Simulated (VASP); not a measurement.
Al3Ru: single point with PBE

The system is Al3Ru.

```
Al Ru
1.0
    -2.48388    2.48388    2.48388
     2.48388   -2.48388    2.48388
     2.48388    2.48388   -2.48388
Al Ru
3 1
Direct
  0.00000 0.50000 0.50000
  0.50000 0.00000 0.50000
  0.50000 0.50000 0.00000
  0.00000 0.00000 0.00000
```

The cell was generated, and may not be a known phase.

| Item | Value |
| --- | --- |
| Program | VASP 6.6.1 |
| Task | single point |
| Functional | PBE |
| Potentials or basis | VASP PAW PBE potentials, release 64 (Al, Ru_pv) |
| Cutoff | 520 eV |
| k mesh | 6 × 6 × 6 |
| Occupations | gaussian, width 0.1 eV |
| Spin | no spin polarisation |
| Dipole correction | no |
| Further INCAR settings | ALGO = Normal; EDIFF = 1e-07; NBANDS = 20 |

The pressure is 17.4 GPa and the band gap on the k mesh is zero (an odd number of electrons rules out a gap without spin polarisation).

Levels at points of the mesh, in eV from the Fermi level:
| k point | band 9 | band 10 | band 11 | band 12 | band 13 | band 14 | band 15 | band 16 |
| --- | --- | --- | --- | --- | --- | --- | --- | --- |
| (0.00, 0.00, 0.00) | -2.32 | -0.64 | -0.64 | -0.64 | 2.30 | 2.30 | 2.30 | 3.34 |
| (0.50, 0.00, 0.00) | -2.01 | -1.05 | -0.91 | -0.38 | 1.80 | 1.89 | 3.78 | 4.22 |
| (0.50, 0.50, 0.50) | -1.99 | -1.16 | -1.16 | -1.16 | 0.70 | 0.70 | 5.68 | 5.68 |

It took 11 s on 1 thread of AMD EPYC 9R45 96-Core Processor (Zen 5), with other jobs on the host, peak memory 0.15 GiB.

Caveat: the cell stands under pressure.
